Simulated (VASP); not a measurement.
# Al3Cu2 (P-3m1) in VASP: a series of runs

Runs on Al3Cu2. Level: PBEsol. Tasks: single point.

All numbers are computed with VASP 6.6.1; they aren't measurements. Logs are shortened: lines on timing, memory, paths and dates and some standing lists are left out, and cuts for length are marked.

## Step 1: The cell of the first run

The structure is trigonal, space group P-3m1 (No. 164). The conventional cell has a = 4.222 Å, b = 4.222 Å, c = 4.922 Å, α = 90.00°, β = 90.00°, γ = 120.00°. Al (site symmetry -3m) has 6 Cu at 2.55 Å and 6 Al at 2.99 Å within 3.4 Å. Al (site symmetry 3m) has 5 Cu at 2.43 to 2.63 Å and 6 Al at 2.83 to 2.99 Å within 3.2 Å. Within 3.2 Å of Cu (site symmetry 3m) lie 8 Al at 2.43 to 2.63 Å and 3 Cu at 2.87 Å.

## Step 2: Single point, PBEsol (biaxial strain in the a-b plane: +3.0 %, then relaxed in part)

INCAR reads:

```
ALGO     = Normal         # electronic algorithm
EDIFF    = 1E-6           # SCF threshold, eV
ENCUT    = 820            # plane-wave cutoff, eV
GGA      = PS             # functional
GGA_COMPAT= F            
ISIF     = 2              # what is computed and relaxed
ISMEAR   = 0              # smearing method
LASPH    = T              # aspherical terms in the spheres
LCHARG   = T              # write CHGCAR
LELF     = T              # ELF
LREAL    = F              # projectors in reciprocal space
LVHAR    = T            
LWAVE    = F              # write WAVECAR
NBANDS   = 32             # bands
NELM     = 120            # most SCF steps
PREC     = Accurate       # precision mode
SIGMA    = 0.1            # smearing width, eV
```

KPOINTS reads:

```
k-points
0
Gamma
  12 12 8
```

POSCAR reads:

```
Al3Cu2
1.0
    4.2215431617      0.0000000000      0.0000000000
   -2.1107715808      3.6559636212      0.0000000000
    0.0000000000      0.0000000000      4.9219521125
Al Cu
3 2
Direct
    0.0000000000      0.0000000000      0.0000000000
    0.3333333333      0.6666666667      0.3529927186
    0.6666666667      0.3333333333      0.6470072814
    0.3333333333      0.6666666667      0.8467244729
    0.6666666667      0.3333333333      0.1532755271
```

Potentials or basis: VASP PAW PBE potentials, release 64 (Al, Cu_sv_GW).

The run is started by

```sh
> cat potpaw_PBE.64/Al/POTCAR potpaw_PBE.64/Cu_sv_GW/POTCAR > POTCAR
> mpirun -np 1 vasp_std > vasp.out
```

OUTCAR:

```text
EDIFF = 1E-6
   ENCUT = 820
   GGA = PS
   ISIF = 2
   ISMEAR = 0
   LASPH = T
   LREAL = F
   NELM = 120
   PREC = Accurate

 ion  position               nearest neighbor table
   1  0.000  0.000  0.000-   4 2.55   5 2.55   4 2.55   5 2.55   5 2.55   4 2.55   2 2.99   3 2.99
                             2 2.99   3 2.99   2 2.99   3 2.99
   2  0.333  0.667  0.353-   4 2.43   4 2.49   5 2.63   5 2.63   5 2.63   3 2.83   3 2.83   3 2.83
                             1 2.99   1 2.99   1 2.99
   3  0.667  0.333  0.647-   5 2.43   5 2.49   4 2.63   4 2.63   4 2.63   2 2.83   2 2.83   2 2.83
                             1 2.99   1 2.99   1 2.99
   4  0.333  0.667  0.847-   2 2.43   2 2.49   1 2.55   1 2.55   1 2.55   3 2.63   3 2.63   3 2.63

   5  0.667  0.333  0.153-   3 2.43   3 2.49   1 2.55   1 2.55   1 2.55   2 2.63   2 2.63   2 2.63

  LATTYP: Found a hexagonal cell.
 ALAT       =     4.2215431617
 C/A-ratio  =     1.1659130143

  Lattice vectors:

 A1 = (   4.2215431617,   0.0000000000,   0.0000000000)
 A2 = (  -2.1107715808,   3.6559636212,   0.0000000000)
 A3 = (   0.0000000000,   0.0000000000,   4.9219521125)

Analysis of symmetry for initial positions (statically):
=====================================================================
 Subroutine PRICEL returns:
 Original cell was already a primitive cell.

 Routine SETGRP: Setting up the symmetry group for a
 hexagonal supercell.

 Subroutine GETGRP returns: Found 12 space group operations
 (whereof 12 operations were pure point group operations)
 out of a pool of 24 trial point group operations.

The static configuration has the point symmetry D_3d.

Analysis of symmetry for dynamics (positions and initial velocities):
=====================================================================
 Subroutine PRICEL returns:
 Original cell was already a primitive cell.

 Routine SETGRP: Setting up the symmetry group for a
 hexagonal supercell.

 Subroutine GETGRP returns: Found 12 space group operations
 (whereof 12 operations were pure point group operations)
 out of a pool of 24 trial point group operations.

The dynamic configuration has the point symmetry D_3d.

 Subroutine INISYM returns: Found 12 space group operations
 (whereof 12 operations are pure point group operations),
 and found     1 'primitive' translations

----------------------------------------------------------------------------------------

                                     Primitive cell

[... 98 lines left out ...]
   EDIFFG = 0.1E-04   stopping-criterion for IOM
   NSW    =      0    number of steps for IOM
   IBRION =     -1    ionic relax: 0-MD 1-quasi-New 2-CG
   NFREE  =      0    steps in history (QN), initial steepest desc. (CG)
   ISIF   =      2    stress and relaxation
   ISYM   =      2    0-nonsym 1-usesym 2-fastsym
   POTIM  = 0.5000    time-step for ionic-motion
   TEBEG  =    0.0;   TEEND  =   0.0 temperature during run
   PSTRESS=    0.0 pullay stress
   NELECT =      47.0000    total number of electrons
   NUPDOWN=      -1.0000    fix difference up-down
   EMIN   =  10.00;   EMAX   =-10.00  energy-range for DOS
   EFERMI =   0.00;   METHOD = LEGACY
   ISMEAR =     0;   SIGMA  =   0.10  broadening in eV -4-tet -1-fermi 0-gaus
   EFERMI_NEDOS =   21; number of points for ismear=-14 and -15
   IALGO  =     38    algorithm
   IMIX   =      4    mixing-type and parameters
     AMIX     =   0.40;   BMIX     =  1.00
     AMIX_MAG =   1.60;   BMIX_MAG =  1.00
  volume/ion in A,a.u.               =      15.19       102.53
  Fermi-wavevector in a.u.,A,eV,Ry     =   1.394988  2.636146 26.476840  1.945993
  Thomas-Fermi vector in A             =   2.518484
   LORBIT       =      0    0 simple, 1 ext, 2 COOP (PROOUT), +10 PAW based schemes
   GGA     = PS    functional components
   LHFCALC =     F    Hartree Fock is set to
   AEXX    =    0.0000 exact exchange contribution
   IVDW    =     0    specifies the selected vdW correction
   LEPSILON=     F    determine dielectric tensor
   LRPA    =     F    only Hartree local field effects (RPA)
 non-spin polarized calculation
 Gauss-broadening in eV      SIGMA  =   0.10
  energy-cutoff  :      820.00
  volume of cell :       75.96
 maximum number of plane-waves:      4084
   NGX = 19   NGY = 19   NGZ = 23

 number of electron      46.9999992 magnetization

 Free energy of the ion-electron system (eV)
  ---------------------------------------------------
  ext. energy  EPLUGINS =         0.00000000
  ---------------------------------------------------
  free energy    TOTEN  =       -21.81247748 eV

  energy without entropy =      -21.80510114  energy(sigma->0) =      -21.80878931

 E-fermi :   7.8036     XC(G=0): -11.0614

 val. band max:        7.7967420915   @ k =   0.0000   0.4167   0.1250
 cond. band min:       7.8061721061   @ k =   0.4167   0.0000   0.0000
 fundamental gap:      0.0094300145
 Fermi energy:         7.8035511941

 k-point     1 :       0.0000    0.0000    0.0000
  band No.  band energies     occupation
      1    -106.0439      2.00000
      2    -106.0426      2.00000
      3     -63.5832      2.00000
      4     -63.5786      2.00000
      5     -63.5442      2.00000
      6     -63.5442      2.00000
[... 829 lines left out ...]
     31      12.8626      0.00000
     32      13.5444      0.00000

 [... further k-points ...]

------------------------ aborting loop because EDIFF is reached ----------------------------------------

  FORCE on cell =-STRESS in cart. coord.  units (eV):
  Direction    XX          YY          ZZ          XY          YZ          ZX
  --------------------------------------------------------------------------------------
  -------------------------------------------------------------------------------------
  Total       -3.2549938     -3.2549938     -0.1514779     -0.0000000      0.0000000      0.0000000
  in kB      -68.6515380    -68.6515380     -3.1948421     -0.0000000      0.0000000      0.0000000
  external PRESSURE =     -46.8326393 kB  Pullay stress =       0.0000000 kB

 VOLUME and BASIS-vectors are now :
 -----------------------------------------------------------------------------
  energy-cutoff  :      820.00
  volume of cell :       75.96
      direct lattice vectors                 reciprocal lattice vectors
     4.221543162  0.000000000  0.000000000     0.236880203  0.136762849  0.000000000
    -2.110771581  3.655963621  0.000000000     0.000000000  0.273525698  0.000000000
     0.000000000  0.000000000  4.921952112     0.000000000  0.000000000  0.203171420

 POSITION                                       TOTAL-FORCE (eV/Angst)
 -----------------------------------------------------------------------------------
      0.00000      0.00000      0.00000         0.000000      0.000000      0.000000
     -0.00000      2.43731      1.73741         0.000000      0.000000     -0.003411
      2.11077      1.21865      3.18454         0.000000     -0.000000      0.003411
     -0.00000      2.43731      4.16754         0.000000      0.000000     -0.001483
      2.11077      1.21865      0.75441        -0.000000      0.000000      0.001483
 -----------------------------------------------------------------------------------
    total drift:                               -0.000000      0.000000      0.000000

  FREE ENERGIE OF THE ION-ELECTRON SYSTEM (eV)
  ---------------------------------------------------
  free  energy   TOTEN  =       -21.8124774816 eV

  energy  without entropy=      -21.8051011415  energy(sigma->0) =      -21.80878931
```

OSZICAR:

```text
N       E                     dE             d eps       ncg     rms          rms(c)
DAV:   1     0.976787724081E+03    0.97679E+03   -0.33153E+04 11864   0.397E+03
DAV:   2     0.835542470706E+02   -0.89323E+03   -0.84925E+03 13992   0.119E+03
DAV:   3    -0.171507913681E+02   -0.10071E+03   -0.98470E+02 15144   0.443E+02
DAV:   4    -0.261866872101E+02   -0.90359E+01   -0.90310E+01 13672   0.134E+02
DAV:   5    -0.263690882905E+02   -0.18240E+00   -0.18231E+00 14240   0.158E+01    0.206E+01
DAV:   6    -0.318578569942E+02   -0.54888E+01   -0.10843E+02 13072   0.581E+02    0.210E+01
DAV:   7    -0.219859965497E+02    0.98719E+01   -0.35108E+01 13048   0.300E+02    0.501E+00
DAV:   8    -0.219124720201E+02    0.73525E-01   -0.36077E+00 15648   0.810E+01    0.286E+00
DAV:   9    -0.218111679816E+02    0.10130E+00   -0.35287E-01 14160   0.315E+01    0.320E-01
DAV:  10    -0.218127770300E+02   -0.16090E-02   -0.22427E-02 15736   0.224E+00    0.230E-01
DAV:  11    -0.218125036270E+02    0.27340E-03   -0.66250E-04 15384   0.131E+00    0.483E-02
DAV:  12    -0.218124817660E+02    0.21861E-04   -0.75194E-05 13104   0.266E-01    0.287E-02
DAV:  13    -0.218124776747E+02    0.40913E-05   -0.13085E-05 14344   0.168E-01    0.603E-03
DAV:  14    -0.218124774816E+02    0.19311E-06   -0.13877E-07  6256   0.291E-02
   1 F= -.21812477E+02 E0= -.21808789E+02  d E =-.737634E-02
```

Wall time 7.5 min (1 thread of Intel Xeon Platinum 8488C (Sapphire Rapids), shared host); peak memory 0.7 GiB.

What came out:

| Property | Result |
| --- | --- |
| Free energy | -21.8125 eV |
| Pressure | -4.7 GPa |
| Largest force | 0.003 eV/Å |
| Band gap on the k mesh | zero (an odd number of electrons rules out a gap without spin polarisation) |

Forces on the atoms (eV/Å):
```
Al   0.000  0.000  0.000
Al   0.000  0.000 -0.003
Al   0.000  0.000  0.003
Cu   0.000  0.000 -0.001
Cu   0.000  0.000  0.001
```

Caveat: the cell differs from its parent crystal (biaxial strain in the a-b plane: +3.0 %, then relaxed in part); the stress differs along the axes, from -7 to -0 GPa; the PAW data sets were made with another functional, which shifts forces and pressure a little.

## Step 3: Single point, PBEsol

INCAR reads:

```
SYSTEM = Al3Cu2
PREC = Accurate
ENCUT = 520
EDIFF = 1E-7
ISMEAR = 0
SIGMA = 0.15
LREAL = .FALSE.
LASPH = .TRUE.
NELM = 80
ALGO = Fast
ISIF = 2
LWAVE = .FALSE.
LCHARG = .TRUE.
GGA = PS
LELF = .TRUE.
LVHAR = .TRUE.
NBANDS = 42
```

KPOINTS reads:

```
Automatic mesh
0
G
  13 13 5
  0 0 0
```

POSCAR reads:

```
Al3Cu2
1.0
   -2.0492928026     -3.5494792536      0.0000000000
    2.0492928026     -3.5494792536      0.0000000000
    0.0000000000      0.0000000000      9.9642016679
Al Cu
6 4
Direct
    1.0000000000      1.0000000000      0.0000000000
    1.0000000000      1.0000000000      0.5000000000
    0.6666666667      0.6666666667      0.1757529930
    0.6666666667      0.6666666667      0.6757529930
    0.3333333333      0.3333333333      0.3242470070
    0.3333333333      0.3333333333      0.8242470070
    0.6666666667      0.6666666667      0.4211449954
    0.6666666667      0.6666666667      0.9211449954
    0.3333333333      0.3333333333      0.0788550046
    0.3333333333      0.3333333333      0.5788550046
```

Potentials or basis: VASP PAW PBE potentials, release 64 (Al, Cu).

The run is started by

```sh
> cat potpaw_PBE.64/Al/POTCAR potpaw_PBE.64/Cu/POTCAR > POTCAR
> mpirun -np 1 vasp_std > vasp.out
```

OUTCAR:

```text
SYSTEM = Al3Cu2
   PREC = Accurate
   ENCUT = 520
   EDIFF = 1E-7
   ISMEAR = 0
   LREAL = .FALSE.
   LASPH = .TRUE.
   NELM = 80
   ISIF = 2
   GGA = PS

 ion  position               nearest neighbor table
   1  0.000  0.000  0.000-   8 2.49   9 2.49   8 2.49   8 2.49   9 2.49   9 2.49   3 2.94   6 2.94
                             6 2.94   3 2.94   6 2.94   3 2.94
   2  0.000  0.000  0.500-   7 2.49  10 2.49   7 2.49   7 2.49  10 2.49  10 2.49   4 2.94   5 2.94
                             5 2.94   4 2.94   5 2.94   4 2.94
   3  0.667  0.667  0.176-   7 2.45   8 2.54   9 2.56   9 2.56   9 2.56   5 2.79   5 2.79   5 2.79
                             1 2.94   1 2.94   1 2.94
   4  0.667  0.667  0.676-   8 2.45   7 2.54  10 2.56  10 2.56  10 2.56   6 2.79   6 2.79   6 2.79
                             2 2.94   2 2.94   2 2.94
   5  0.333  0.333  0.324-   9 2.45  10 2.54   7 2.56   7 2.56   7 2.56   3 2.79   3 2.79   3 2.79
                             2 2.94   2 2.94   2 2.94
   6  0.333  0.333  0.824-  10 2.45   9 2.54   8 2.56   8 2.56   8 2.56   4 2.79   4 2.79   4 2.79
                             1 2.94   1 2.94   1 2.94
   7  0.667  0.667  0.421-   3 2.45   2 2.49   2 2.49   2 2.49   4 2.54   5 2.56   5 2.56   5 2.56
[... 1304 lines left out ...]
     41      12.3493      0.00000
     42      12.5339      0.00000

 [... further k-points ...]

------------------------ aborting loop because EDIFF is reached ----------------------------------------

  FORCE on cell =-STRESS in cart. coord.  units (eV):
  Direction    XX          YY          ZZ          XY          YZ          ZX
  --------------------------------------------------------------------------------------
  -------------------------------------------------------------------------------------
  Total        0.2516148      0.2516148      0.5661704      0.0000000      0.0000000      0.0000000
  in kB        2.7810298      2.7810298      6.2577261      0.0000000      0.0000000      0.0000000
  external PRESSURE =       3.9399286 kB  Pullay stress =       0.0000000 kB

 VOLUME and BASIS-vectors are now :
 -----------------------------------------------------------------------------
  energy-cutoff  :      520.00
  volume of cell :      144.96
      direct lattice vectors                 reciprocal lattice vectors
    -2.049292803 -3.549479254  0.000000000    -0.243986608 -0.140865734  0.000000000
     2.049292803 -3.549479254  0.000000000     0.243986608 -0.140865734  0.000000000
     0.000000000  0.000000000  9.964201668     0.000000000  0.000000000  0.100359269

 POSITION                                       TOTAL-FORCE (eV/Angst)
 -----------------------------------------------------------------------------------
      0.00000      0.00000      0.00000        -0.000000      0.000000      0.000000
      0.00000      0.00000      4.98210        -0.000000      0.000000      0.000000
      0.00000     -4.73264      1.75124         0.000000     -0.000000      0.000263
      0.00000     -4.73264      6.73334         0.000000     -0.000000      0.000263
      0.00000     -2.36632      3.23086         0.000000      0.000000     -0.000263
      0.00000     -2.36632      8.21296        -0.000000      0.000000     -0.000263
      0.00000     -4.73264      4.19637         0.000000      0.000000      0.002105
      0.00000     -4.73264      9.17847         0.000000     -0.000000      0.002105
      0.00000     -2.36632      0.78573        -0.000000     -0.000000     -0.002105
      0.00000     -2.36632      5.76783         0.000000      0.000000     -0.002105
 -----------------------------------------------------------------------------------
    total drift:                               -0.000000     -0.000000      0.000000

  FREE ENERGIE OF THE ION-ELECTRON SYSTEM (eV)
  ---------------------------------------------------
  free  energy   TOTEN  =       -43.4470385569 eV

  energy  without entropy=      -43.4197172715  energy(sigma->0) =      -43.43337791
```

Wall time 20 min (1 thread of Intel Xeon Platinum 8259CL at 2.50GHz (Skylake/Cascade Lake), shared host); peak memory 0.53 GiB.

What came out:

```
Free energy            : -43.4470 eV
Pressure               : 0.4 GPa
Band gap on the k mesh : zero (bands 31 and 32 overlap by 2.86 eV)
```

Forces on the atoms (eV/Å):
```
Al   0.000  0.000  0.000
Al   0.000  0.000  0.000
Al   0.000  0.000  0.000
Al   0.000  0.000  0.000
Al   0.000  0.000  0.000
Al   0.000  0.000  0.000
Cu   0.000  0.000  0.002
Cu   0.000  0.000  0.002
Cu   0.000  0.000 -0.002
Cu   0.000  0.000 -0.002
```

Stress tensor (GPa, compression positive):
```
0.28 0.00 0.00
0.00 0.28 0.00
0.00 0.00 0.63
```

Caveat: the PAW data sets were made with another functional, which shifts forces and pressure a little.
